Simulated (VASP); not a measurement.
A run of VASP 6.6.1:

The input INCAR:

```
ALGO = Normal
EDIFF = 1E-6
ENCUT = 500
GGA = PE
GGA_COMPAT = False
ISIF = 2
ISMEAR = 0
LASPH = True
LCHARG = False
LREAL = False
LWAVE = False
NBANDS = 19
NELM = 120
PREC = Accurate
SIGMA = 0.1
```

File KPOINTS:

```
k-points
0
Gamma
  6 6 4
```

The input POSCAR:

```
ZrS2
1.0
    4.6130798315      0.0000000000      0.0000000000
   -2.3065399157      3.9950443238      0.0000000000
    0.0000000000      0.0000000000      3.7435261702
Zr S
1 2
Direct
    0.0000000000      0.0000000000      0.5000000000
    0.3333333333      0.6666666667      0.5000000000
    0.6666666667      0.3333333333      0.5000000000
```

Potentials or basis: VASP PAW PBE potentials, release 64 (Zr_sv, S).

The run is started by

```bash
$ cat potpaw_PBE.64/Zr_sv/POTCAR potpaw_PBE.64/S/POTCAR > POTCAR
$ mpirun -np 1 vasp_std > vasp.out
```

Hardware: 1 thread of Intel(R) Xeon(R) Platinum 8259CL CPU @ 2.50GHz (Skylake/Cascade Lake) (shared host).

Question: How long does it take, and how much memory?

Answer: It took 21 s on 1 thread of Intel(R) Xeon(R) Platinum 8259CL CPU @ 2.50GHz (Skylake/Cascade Lake), on a shared host, peak memory 0.18 GiB. Counts: scf iterations 15, k points 21.
